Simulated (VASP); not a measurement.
A run of VASP 6.6.1 is set up as follows.

INCAR

```
SYSTEM = H2CI2
PREC = Accurate
ENCUT = 600
EDIFF = 1E-6
ISMEAR = 0
SIGMA = 0.01
LREAL = .FALSE.
LASPH = .TRUE.
NELM = 120
ALGO = Normal
ISIF = 2
LWAVE = .FALSE.
LCHARG = .FALSE.
GGA = PE
NBANDS = 18
GGA_COMPAT = .FALSE.
```

Contents of KPOINTS:

```
Automatic mesh
0
G
  6 6 6
  0 0 0
```

File POSCAR:

```
H2CI2
1.0
    0.0000000000      6.4560000000      2.3465000000
    3.5909500000      0.0000000000      2.3465000000
    3.5909500000      6.4560000000      0.0000000000
H C I
2 1 2
Direct
    0.7537900000      0.9786100000      0.2462100000
    0.9786100000      0.7537900000      0.0213900000
    0.9955200000      0.9955200000      0.0044800000
    0.3808600000      0.1072400000      0.8927600000
    0.1080144734      0.3800855266      0.6199144734
```

Potentials or basis: VASP PAW PBE potentials, release 64 (H, C, I).

Command:

```sh
$ cat potpaw_PBE.64/H/POTCAR potpaw_PBE.64/C/POTCAR potpaw_PBE.64/I/POTCAR > POTCAR
$ mpirun -np 1 vasp_std > vasp.out
```

(1) Estimate the largest force.

(2) What does it give for the band gap on the k mesh?

(3) Estimate the pressure.

Answers

(1) 3.525 eV/Å.

(2) 2.92 eV (least direct gap 3.02 eV).

(3) 5.6 GPa.

Caveat: the stress differs along the axes, from 3 to 9 GPa; this functional lacks dispersion, which holds the molecules together, so the pressure and a relaxed volume are unreliable; spin-orbit coupling is left out, which moves the levels of the heavy elements; forces of over 1 eV/Å act on the atoms, so gaps and moduli don't describe the material at rest.

The PBE single point behind this (5 atoms in its input) took 3.7 min (wall time) on one MPI rank of Intel Xeon 8481C. The host was shared with other jobs, which can slow a run.
